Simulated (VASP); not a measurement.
# LaW6 (Fm-3m) in VASP: single point with PBE

Aim: the single point of LaW6 with PBE.

All numbers are computed with VASP 6.6.1; they aren't measurements. Logs are shortened: lines on timing, memory, paths and dates and some standing lists are left out, and cuts for length are marked.

## Step 1: The cell of the first run

Symmetry: Fm-3m, No. 225, cubic system. The conventional cell has a = 8.634 Å, b = 8.634 Å, c = 8.634 Å, α = 90.00°, β = 90.00°, γ = 90.00°. Within 3.4 Å of La (site symmetry m-3m) lie 6 W at 2.61 Å. W (site symmetry 4mm) has 4 W at 2.42 Å and 1 La at 2.61 Å within 3.2 Å.

The cell was generated, and may not be a known phase.

## Step 2: Single point, PBE

File INCAR:

```
SYSTEM = LaW6
  ALGO = Normal
  EDIFF = 1E-6
  ENCUT = 520
  GGA = PE
  ISIF = 2
  ISMEAR = 0
  LASPH = .TRUE.
  LCHARG = .TRUE.
  LELF = .TRUE.
  LREAL = .FALSE.
  LVHAR = .TRUE.
  LWAVE = .FALSE.
  NBANDS = 56
  NELM = 80
  PREC = Accurate
  SIGMA = 0.1
```

File KPOINTS:

```
k-points
0
G
  4 4 4
  0 0 0
```

File POSCAR:

```
LaW6
1.0
    0.0000000000      4.3171411200      4.3171411200
    4.3171411200      0.0000000000      4.3171411200
    4.3171411200      4.3171411200      0.0000000000
La W
1 6
Direct
    0.0000000000      0.0000000000      0.0000000000
    0.6982938300      0.3017061700      0.3017061700
    0.3017061700      0.6982938300      0.6982938300
    0.3017061700      0.6982938300      0.3017061700
    0.6982938300      0.3017061700      0.6982938300
    0.3017061700      0.3017061700      0.6982938300
    0.6982938300      0.6982938300      0.3017061700
```

Potentials or basis: VASP PAW PBE potentials, release 64 (La, W_sv).

Command:

```
> cat potpaw_PBE.64/La/POTCAR potpaw_PBE.64/W_sv/POTCAR > POTCAR
> mpirun -np 1 vasp_std > vasp.out
```

OUTCAR:

```text
SYSTEM = LaW6
   EDIFF = 1E-6
   ENCUT = 520
   GGA = PE
   ISIF = 2
   ISMEAR = 0
   LASPH = .TRUE.
   LREAL = .FALSE.
   NELM = 80
   PREC = Accurate

 ion  position               nearest neighbor table
   1  0.000  0.000  0.000-   2 2.61   3 2.61   4 2.61   5 2.61   6 2.61   7 2.61
   2  0.698  0.302  0.302-   4 2.42   5 2.42   6 2.42   7 2.42   1 2.61   3 3.42
   3  0.302  0.698  0.698-   4 2.42   5 2.42   6 2.42   7 2.42   1 2.61   2 3.42
   4  0.302  0.698  0.302-   2 2.42   3 2.42   6 2.42   7 2.42   1 2.61   5 3.42
   5  0.698  0.302  0.698-   2 2.42   3 2.42   6 2.42   7 2.42   1 2.61   4 3.42
   6  0.302  0.302  0.698-   2 2.42   3 2.42   4 2.42   5 2.42   1 2.61   7 3.42
   7  0.698  0.698  0.302-   2 2.42   3 2.42   4 2.42   5 2.42   1 2.61   6 3.42

  LATTYP: Found a face centered cubic cell.
 ALAT       =     8.6342822400

  Lattice vectors:

 A1 = (   0.0000000000,   4.3171411200,   4.3171411200)
 A2 = (   4.3171411200,   0.0000000000,   4.3171411200)
 A3 = (   4.3171411200,   4.3171411200,   0.0000000000)

Analysis of symmetry for initial positions (statically):
=====================================================================
 Subroutine PRICEL returns:
 Original cell was already a primitive cell.

 Routine SETGRP: Setting up the symmetry group for a
 face centered cubic supercell.

 Subroutine GETGRP returns: Found 48 space group operations
 (whereof 48 operations were pure point group operations)
 out of a pool of 48 trial point group operations.

The static configuration has the point symmetry O_h .

Analysis of symmetry for dynamics (positions and initial velocities):
=====================================================================
 Subroutine PRICEL returns:
 Original cell was already a primitive cell.

 Routine SETGRP: Setting up the symmetry group for a
 face centered cubic supercell.

 Subroutine GETGRP returns: Found 48 space group operations
 (whereof 48 operations were pure point group operations)
 out of a pool of 48 trial point group operations.

The dynamic configuration has the point symmetry O_h .

 Subroutine INISYM returns: Found 48 space group operations
 (whereof 48 operations are pure point group operations),
 and found     1 'primitive' translations

----------------------------------------------------------------------------------------

                                     Primitive cell

  volume of cell :     160.9232

  direct lattice vectors                    reciprocal lattice vectors
     0.000000000  4.317141120  4.317141120    -0.115817386  0.115817386  0.115817386
     4.317141120  0.000000000  4.317141120     0.115817386 -0.115817386  0.115817386
     4.317141120  4.317141120  0.000000000     0.115817386  0.115817386 -0.115817386

  length of vectors
     6.105359523  6.105359523  6.105359523     0.200601597  0.200601597  0.200601597

  position of ions in fractional coordinates (direct lattice)
     0.000000000  0.000000000  0.000000000
     0.698293830  0.301706170  0.301706170
     0.301706170  0.698293830  0.698293830
     0.301706170  0.698293830  0.301706170
     0.698293830  0.301706170  0.698293830
     0.301706170  0.301706170  0.698293830
     0.698293830  0.698293830  0.301706170

  ion indices of the primitive-cell ions
   primitive index   ion index
                 1           1
                 2           2
                 3           3
                 4           4
                 5           5
                 6           6
                 7           7

----------------------------------------------------------------------------------------

 KPOINTS: k-points

Automatic generation of k-mesh.
 Grid dimensions read from file:
 generate k-points for:    4    4    4

 Generating k-lattice:

  Cartesian coordinates                     Fractional coordinates (reciprocal lattice)
    -0.028954347  0.028954347  0.028954347     0.250000000  0.000000000  0.000000000
     0.028954347 -0.028954347  0.028954347     0.000000000  0.250000000  0.000000000
     0.028954347  0.028954347 -0.028954347     0.000000000  0.000000000  0.250000000

  Length of vectors
     0.050150399  0.050150399  0.050150399

  Shift w.r.t. Gamma in fractional coordinates (k-lattice)
     0.000000000  0.000000000  0.000000000

 Subroutine IBZKPT returns following result:
 ===========================================

 Found      8 irreducible k-points:

 Following reciprocal coordinates:
            Coordinates               Weight
  0.000000  0.000000  0.000000      1.000000
  0.250000  0.000000  0.000000      8.000000
  0.500000  0.000000  0.000000      4.000000
  0.250000  0.250000  0.000000      6.000000
  0.500000  0.250000  0.000000     24.000000
 -0.250000  0.250000  0.000000     12.000000
  0.500000  0.500000  0.000000      3.000000
 -0.250000  0.500000  0.250000      6.000000
   k-points           NKPTS =      8   k-points in BZ     NKDIM =      8   number of bands    NBANDS=     56
   number of dos      NEDOS =    301   number of ions     NIONS =      7
   total plane-waves  NPLWV = 110592
   dimension x,y,z NGX =    48 NGY =   48 NGZ =   48
   dimension x,y,z NGXF=    96 NGYF=   96 NGZF=   96
   ions per type =               1   6
   NGX,Y,Z   is equivalent  to a cutoff of  13.07, 13.07, 13.07 a.u.
   NGXF,Y,Z  is equivalent  to a cutoff of  26.14, 26.14, 26.14 a.u.
 SYSTEM =  LaW6
   PREC   = accura    normal or accurate (medium, high low for compatibility)
   ISTART =      0    job   : 0-new  1-cont  2-samecut
   ICHARG =      2    charge: 1-file 2-atom 10-const
   ISPIN  =      1    spin polarized calculation?
   LNONCOLLINEAR =      F non collinear calculations
   LSORBIT =      F    spin-orbit coupling
   LASPH  =      T    aspherical Exc in radial PAW
   ENCUT  =  520.0 eV  38.22 Ry    6.18 a.u.  11.35 11.35 11.35*2*pi/ulx,y,z
   NELM   =     80;   NELMIN=  2; NELMDL= -5     # of ELM steps
   EDIFF  = 0.1E-05   stopping-criterion for ELM
   LREAL  =      F    real-space projection
   EDIFFG = 0.1E-04   stopping-criterion for IOM
   NSW    =      0    number of steps for IOM
   IBRION =     -1    ionic relax: 0-MD 1-quasi-New 2-CG
   NFREE  =      0    steps in history (QN), initial steepest desc. (CG)
   ISIF   =      2    stress and relaxation
   ISYM   =      2    0-nonsym 1-usesym 2-fastsym
   POTIM  = 0.5000    time-step for ionic-motion
   TEBEG  =    0.0;   TEEND  =   0.0 temperature during run
   PSTRESS=    0.0 pullay stress
   NELECT =      95.0000    total number of electrons
   NUPDOWN=      -1.0000    fix difference up-down
   EMIN   =  10.00;   EMAX   =-10.00  energy-range for DOS
   EFERMI =   0.00;   METHOD = LEGACY
   ISMEAR =     0;   SIGMA  =   0.10  broadening in eV -4-tet -1-fermi 0-gaus
   EFERMI_NEDOS =   21; number of points for ismear=-14 and -15
   IALGO  =     38    algorithm
   IMIX   =      4    mixing-type and parameters
     AMIX     =   0.40;   BMIX     =  1.00
     AMIX_MAG =   1.60;   BMIX_MAG =  1.00
  volume/ion in A,a.u.               =      22.99       155.14
  Fermi-wavevector in a.u.,A,eV,Ry     =   1.373335  2.595227 25.661251  1.886049
  Thomas-Fermi vector in A             =   2.498861
   LORBIT       =      0    0 simple, 1 ext, 2 COOP (PROOUT), +10 PAW based schemes
   GGA     = PE    functional components
   LHFCALC =     F    Hartree Fock is set to
   AEXX    =    0.0000 exact exchange contribution
   IVDW    =     0    specifies the selected vdW correction
   LEPSILON=     F    determine dielectric tensor
   LRPA    =     F    only Hartree local field effects (RPA)
 non-spin polarized calculation
 Gauss-broadening in eV      SIGMA  =   0.10
  energy-cutoff  :      520.00
  volume of cell :      160.92
 maximum number of plane-waves:      4348
 NGX is ok and might be reduce to    48

 number of electron      94.9999994 magnetization

 Free energy of the ion-electron system (eV)
  ---------------------------------------------------
  ext. energy  EPLUGINS =         0.00000000
  ---------------------------------------------------
  free energy    TOTEN  =       -63.28891213 eV

  energy without entropy =      -63.26814748  energy(sigma->0) =      -63.27852981

 E-fermi :   7.0842     XC(G=0): -11.0188

 val. band max:        7.0491982732   @ k =   0.0000   0.0000   0.0000
 cond. band min:       7.4312121834   @ k =  -0.2500   0.2500   0.0000
 fundamental gap:      0.3820139102
 Fermi energy:         7.0841914165

 k-point     1 :       0.0000    0.0000    0.0000
  band No.  band energies     occupation
      1     -66.4960      2.00000
      2     -66.2343      2.00000
      3     -66.2343      2.00000
      4     -66.2343      2.00000
      5     -66.1040      2.00000
      6     -66.1040      2.00000
[... 48 lines left out ...]
     55       9.8853      0.00000
     56       9.9370      0.00000

 k-point     2 :       0.2500    0.0000    0.0000
  band No.  band energies     occupation
      1     -66.4956      2.00000
      2     -66.2348      2.00000
      3     -66.2340      2.00000
      4     -66.2340      2.00000
      5     -66.1043      2.00000
      6     -66.1043      2.00000
[... 48 lines left out ...]
     55       9.3990      0.00000
     56       9.5446      0.00000

 k-point     3 :       0.5000    0.0000    0.0000
  band No.  band energies     occupation
      1     -66.4951      2.00000
      2     -66.2352      2.00000
      3     -66.2337      2.00000
      4     -66.2337      2.00000
      5     -66.1046      2.00000
      6     -66.1046      2.00000
[... 228 lines left out ...]
 k-point     7 :       0.5000    0.5000    0.0000
  band No.  band energies     occupation
      1     -66.4947      2.00000
      2     -66.2343      2.00000
      3     -66.2342      2.00000
      4     -66.2342      2.00000
      5     -66.1054      2.00000
      6     -66.1040      2.00000
[... 48 lines left out ...]
     55       9.1353      0.00000
     56       9.1353      0.00000

 k-point     8 :      -0.2500    0.5000    0.2500
  band No.  band energies     occupation
      1     -66.4947      2.00000
      2     -66.2343      2.00000
      3     -66.2343      2.00000
      4     -66.2342      2.00000
      5     -66.1051      2.00000
      6     -66.1044      2.00000
[... 48 lines left out ...]
     55       8.9318      0.00000
     56       8.9349      0.00000

------------------------ aborting loop because EDIFF is reached ----------------------------------------

  FORCE on cell =-STRESS in cart. coord.  units (eV):
  Direction    XX          YY          ZZ          XY          YZ          ZX
  --------------------------------------------------------------------------------------
  -------------------------------------------------------------------------------------
  Total       27.5173893     27.5173893     27.5173893     -0.0000000     -0.0000000     -0.0000000
  in kB      273.9675208    273.9675208    273.9675208     -0.0000000     -0.0000000     -0.0000000
  external PRESSURE =     273.9675208 kB  Pullay stress =       0.0000000 kB

 VOLUME and BASIS-vectors are now :
 -----------------------------------------------------------------------------
  energy-cutoff  :      520.00
  volume of cell :      160.92
      direct lattice vectors                 reciprocal lattice vectors
     0.000000000  4.317141120  4.317141120    -0.115817386  0.115817386  0.115817386
     4.317141120  0.000000000  4.317141120     0.115817386 -0.115817386  0.115817386
     4.317141120  4.317141120  0.000000000     0.115817386  0.115817386 -0.115817386

 POSITION                                       TOTAL-FORCE (eV/Angst)
 -----------------------------------------------------------------------------------
      0.00000      0.00000      0.00000         0.000000      0.000000     -0.000000
      2.60502      4.31714      4.31714        -7.270565      0.000000      0.000000
      6.02927      4.31714      4.31714         7.270565      0.000000      0.000000
      4.31714      2.60502      4.31714         0.000000     -7.270565      0.000000
      4.31714      6.02927      4.31714         0.000000      7.270565      0.000000
      4.31714      4.31714      2.60502         0.000000      0.000000     -7.270565
      4.31714      4.31714      6.02927         0.000000      0.000000      7.270565
 -----------------------------------------------------------------------------------
    total drift:                                0.000000     -0.000000     -0.000000

  FREE ENERGIE OF THE ION-ELECTRON SYSTEM (eV)
  ---------------------------------------------------
  free  energy   TOTEN  =       -63.2889121341 eV

  energy  without entropy=      -63.2681474809  energy(sigma->0) =      -63.27852981
```

It took 92 s on 1 thread of Intel Xeon Platinum 8488C (Sapphire Rapids), shared host; peak memory 0.34 GiB.

Results:

```yaml
Free_energy: -63.2889 eV
Pressure: 27.4 GPa
Largest_force: 7.271 eV/Å
Band_gap_on_the_k_mesh: zero (an odd number of electrons rules out a gap without spin polarisation)
```

Forces on the atoms (eV/Å):
```
La   0.000  0.000  0.000
W   -7.271  0.000  0.000
W    7.271  0.000  0.000
W    0.000 -7.271  0.000
W    0.000  7.271  0.000
W    0.000  0.000 -7.271
W    0.000  0.000  7.271
```

Caveat: the cell stands under pressure; spin-orbit coupling is left out, which moves the levels of the heavy elements; forces of over 1 eV/Å act on the atoms, so gaps and moduli don't describe the material at rest.

The gap in the log of VASP goes by the Fermi energy; the results here count the filled bands.